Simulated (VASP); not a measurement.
Co:

```
Co
1.0
     2.39957    0.00000    0.00000
    -1.19978    2.07809    0.00000
     0.00000    0.00000    3.86569
Co
2
Cartesian
  0.0000 1.3854 0.9664
  1.1998 0.6927 2.8993
```

Base run:

```yaml
Program: VASP 6.6.1
Functional: LDA
Potentials_or_basis: VASP PAW LDA potentials, release 64 (Co)
Cutoff: 600 eV
k_mesh: 15 × 15 × 8
Occupations: methfessel-paxton, width 0.01 eV
Spin: no spin polarisation
```

Its results: band gap on the k mesh zero (bands 9 and 10 overlap by 1.74 eV); pressure -2.1 GPa.

The run is repeated on the same cell with these changes: k mesh from 15 × 15 × 8 to 2 × 2 × 2; occupations from methfessel-paxton, width 0.01 eV to fermi-dirac, width 0.1 eV. What comes out?

Band gap on the k mesh zero (bands 9 and 10 overlap by 0.41 eV); pressure 16.1 GPa.

Caveats: some runs use coarse meshes; the run has no spin polarisation.

Of two timed runs behind this (LDA single point; inputs of 2 atoms), the shorter took 3.1 s of wall time and the longer 42 s, on one MPI rank of AMD EPYC (Zen 4) or Intel Xeon 8481C. The hosts were shared with other jobs, which can slow a run.
